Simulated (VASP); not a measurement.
# Sn3As (Fm-3m) in VASP: relaxation of cell and atoms with PBE

Aim: the relaxation of cell and atoms of Sn3As with PBE.

Everything below comes from runs of VASP 6.6.1. Logs are shortened: lines on timing, memory, paths and dates and some standing lists are left out, and cuts for length are marked.

## 1. The cell of the first run

The structure is cubic, space group Fm-3m (No. 225). Conventional cell: a = 7.447 Å, b = 7.447 Å, c = 7.447 Å, α = 90.00°, β = 90.00°, γ = 90.00°. Within 4.2 Å of Sn (site symmetry -43m) lie 10 Sn at 3.22 to 3.72 Å and 4 As at 3.22 Å. Within 4.2 Å of Sn (site symmetry m-3m) lie 8 Sn at 3.22 Å and 6 As at 3.72 Å. As (site symmetry m-3m) has 14 Sn at 3.22 to 3.72 Å within 4.2 Å.

The cell was generated, and may not be a known phase.

## 2. Relaxation of cell and atoms, PBE

INCAR reads:

```
SYSTEM = Sn3As
PREC = Accurate ; ENCUT = 500
EDIFF = 1E-7 ; ISMEAR = 0
SIGMA = 0.2 ; LREAL = .FALSE.
LASPH = .TRUE. ; NELM = 120
ALGO = Normal ; ISIF = 3
LWAVE = .FALSE. ; LCHARG = .FALSE.
GGA = PE ; IBRION = 2
NSW = 36 ; EDIFFG = -0.08
GGA_COMPAT = .FALSE. ; NELMIN = 4
```

KPOINTS reads:

```
regular mesh
0
G
  5 5 5
  0 0 0
```

POSCAR reads:

```
Sn3As
1.0
    0.0000000000      3.7234443900      3.7234443900
    3.7234443900      0.0000000000      3.7234443900
    3.7234443900      3.7234443900      0.0000000000
Sn As
3 1
Direct
    0.2500000000      0.2500000000      0.2500000000
    0.7500000000      0.7500000000      0.7500000000
    0.5000000000      0.5000000000      0.5000000000
    0.0000000000      0.0000000000      0.0000000000
```

Potentials or basis: VASP PAW PBE potentials, release 64 (Sn_d, As).

Run with:

```sh
$ cat potpaw_PBE.64/Sn_d/POTCAR potpaw_PBE.64/As/POTCAR > POTCAR
$ mpirun -np 1 vasp_std > vasp.out
```

OUTCAR:

```text
SYSTEM = Sn3As
   PREC = Accurate
   ENCUT = 500
   EDIFF = 1E-7
   ISMEAR = 0
   LREAL = .FALSE.
   LASPH = .TRUE.
   NELM = 120
   ISIF = 3
   GGA = PE
   IBRION = 2
   NSW = 36
   EDIFFG = -0.08
   NELMIN = 4

 ion  position               nearest neighbor table
   1  0.250  0.250  0.250-   4 3.22   4 3.22   4 3.22   3 3.22   3 3.22   3 3.22   4 3.22   3 3.22
                             2 3.72   2 3.72   2 3.72   2 3.72   2 3.72   2 3.72
   2  0.750  0.750  0.750-   3 3.22   3 3.22   3 3.22   4 3.22   4 3.22   4 3.22   4 3.22   3 3.22
                             1 3.72   1 3.72   1 3.72   1 3.72   1 3.72   1 3.72
   3  0.500  0.500  0.500-   1 3.22   1 3.22   1 3.22   2 3.22   2 3.22   2 3.22   2 3.22   1 3.22

   4  0.000  0.000  0.000-   2 3.22   2 3.22   2 3.22   1 3.22   1 3.22   1 3.22   2 3.22   1 3.22

  LATTYP: Found a face centered cubic cell.
 ALAT       =     7.4468887800

  Lattice vectors:

 A1 = (   0.0000000000,   3.7234443900,   3.7234443900)
 A2 = (   3.7234443900,   0.0000000000,   3.7234443900)
 A3 = (   3.7234443900,   3.7234443900,   0.0000000000)

Analysis of symmetry for initial positions (statically):
=====================================================================
 Subroutine PRICEL returns:
 Original cell was already a primitive cell.

 Routine SETGRP: Setting up the symmetry group for a
 face centered cubic supercell.

 Subroutine GETGRP returns: Found 48 space group operations
 (whereof 48 operations were pure point group operations)
 out of a pool of 48 trial point group operations.

The static configuration has the point symmetry O_h .

Analysis of symmetry for dynamics (positions and initial velocities):
=====================================================================
 Subroutine PRICEL returns:
 Original cell was already a primitive cell.

 Routine SETGRP: Setting up the symmetry group for a
 face centered cubic supercell.

 Subroutine GETGRP returns: Found 48 space group operations
 (whereof 48 operations were pure point group operations)
 out of a pool of 48 trial point group operations.

The dynamic configuration has the point symmetry O_h .

 Subroutine INISYM returns: Found 48 space group operations
 (whereof 48 operations are pure point group operations),
 and found     1 'primitive' translations
[... 81 lines left out ...]
   LASPH  =      T    aspherical Exc in radial PAW
   ENCUT  =  500.0 eV  36.75 Ry    6.06 a.u.   9.60  9.60  9.60*2*pi/ulx,y,z
   NELM   =    120;   NELMIN=  4; NELMDL= -5     # of ELM steps
   EDIFF  = 0.1E-06   stopping-criterion for ELM
   LREAL  =      F    real-space projection
   EDIFFG = -.8E-01   stopping-criterion for IOM
   NSW    =     36    number of steps for IOM
   IBRION =      2    ionic relax: 0-MD 1-quasi-New 2-CG
   NFREE  =      1    steps in history (QN), initial steepest desc. (CG)
   ISIF   =      3    stress and relaxation
   ISYM   =      2    0-nonsym 1-usesym 2-fastsym
   POTIM  = 0.5000    time-step for ionic-motion
   TEBEG  =    0.0;   TEEND  =   0.0 temperature during run
   PSTRESS=    0.0 pullay stress
   NELECT =      47.0000    total number of electrons
   NUPDOWN=      -1.0000    fix difference up-down
   EMIN   =  10.00;   EMAX   =-10.00  energy-range for DOS
   EFERMI =   0.00;   METHOD = LEGACY
   ISMEAR =     0;   SIGMA  =   0.20  broadening in eV -4-tet -1-fermi 0-gaus
   EFERMI_NEDOS =   21; number of points for ismear=-14 and -15
   IALGO  =     38    algorithm
   IMIX   =      4    mixing-type and parameters
     AMIX     =   0.40;   BMIX     =  1.00
     AMIX_MAG =   1.60;   BMIX_MAG =  1.00
  volume/ion in A,a.u.               =      25.81       174.18
  Fermi-wavevector in a.u.,A,eV,Ry     =   1.259368  2.379860 21.578938  1.586007
  Thomas-Fermi vector in A             =   2.392931
   LORBIT       =      0    0 simple, 1 ext, 2 COOP (PROOUT), +10 PAW based schemes
   GGA     = PE    functional components
   LHFCALC =     F    Hartree Fock is set to
   AEXX    =    0.0000 exact exchange contribution
   IVDW    =     0    specifies the selected vdW correction
   LEPSILON=     F    determine dielectric tensor
   LRPA    =     F    only Hartree local field effects (RPA)
 conjugate gradient relaxation of ions
 non-spin polarized calculation
 Gauss-broadening in eV      SIGMA  =   0.20
  energy-cutoff  :      500.00
  volume of cell :      103.24
 maximum number of plane-waves:      2685
 NGX is ok and might be reduce to    40

 number of electron      47.0000026 magnetization

 Free energy of the ion-electron system (eV)
  ---------------------------------------------------
  ext. energy  EPLUGINS =         0.00000000
  ---------------------------------------------------
  free energy    TOTEN  =       -15.44882823 eV

  energy without entropy =      -15.37501614  energy(sigma->0) =      -15.41192219

 E-fermi :   7.2357     XC(G=0): -10.3241

 val. band max:        7.1893885929   @ k =   0.4000   0.2000   0.0000
 cond. band min:       7.2917406889   @ k =   0.2000   0.0000   0.0000
 fundamental gap:      0.1023520960
 Fermi energy:         7.2356887200

 k-point     1 :       0.0000    0.0000    0.0000
  band No.  band energies     occupation
      1     -14.1743      2.00000
      2     -14.1743      2.00000
      3     -14.1743      2.00000
      4     -14.1733      2.00000
      5     -14.1733      2.00000
      6     -14.1047      2.00000
[... 299 lines left out ...]
     27      10.2601      0.00000
     28      10.9348      0.00000

------------------------ aborting loop because EDIFF is reached ----------------------------------------

  FORCE on cell =-STRESS in cart. coord.  units (eV):
  Direction    XX          YY          ZZ          XY          YZ          ZX
  --------------------------------------------------------------------------------------
  -------------------------------------------------------------------------------------
  Total       -0.2028961     -0.2028961     -0.2028961      0.0000000      0.0000000      0.0000000
  in kB       -3.1486160     -3.1486160     -3.1486160      0.0000000      0.0000000      0.0000000
  external PRESSURE =      -3.1486160 kB  Pullay stress =       0.0000000 kB

 VOLUME and BASIS-vectors are now :
 -----------------------------------------------------------------------------
  energy-cutoff  :      500.00
  volume of cell :      103.24
      direct lattice vectors                 reciprocal lattice vectors
     0.000000000  3.723444390  3.723444390    -0.134284267  0.134284267  0.134284267
     3.723444390  0.000000000  3.723444390     0.134284267 -0.134284267  0.134284267
     3.723444390  3.723444390  0.000000000     0.134284267  0.134284267 -0.134284267

 POSITION                                       TOTAL-FORCE (eV/Angst)
 -----------------------------------------------------------------------------------
      1.86172      1.86172      1.86172         0.000000      0.000000      0.000000
      5.58517      5.58517      5.58517        -0.000000     -0.000000     -0.000000
      3.72344      3.72344      3.72344        -0.000000     -0.000000     -0.000000
      0.00000      0.00000      0.00000        -0.000000     -0.000000     -0.000000
 -----------------------------------------------------------------------------------
    total drift:                               -0.000000     -0.000000      0.000000

  FREE ENERGIE OF THE ION-ELECTRON SYSTEM (eV)
  ---------------------------------------------------
  free  energy   TOTEN  =       -15.4488282336 eV

  energy  without entropy=      -15.3750161413  energy(sigma->0) =      -15.41192219

 reached required accuracy - stopping structural energy minimisation
```

It took 26 s on 1 thread of Intel Xeon 8481C, shared host; peak memory 0.24 GiB.

What came out:

* Free energy: -15.4488 eV
* Pressure after relaxing: -0.3 GPa

Final structure:
```
Sn As
1.0
     0.00000    3.72344    3.72344
     3.72344    0.00000    3.72344
     3.72344    3.72344    0.00000
Sn As
3 1
Direct
  0.25000 0.25000 0.25000
  0.75000 0.75000 0.75000
  0.50000 0.50000 0.50000
  0.00000 0.00000 0.00000
```

Caveat: the relaxation stopped at its first step, so nothing moved; the highest band is partly filled, so the run has too few bands; spin-orbit coupling is left out, which moves the levels of the heavy elements.
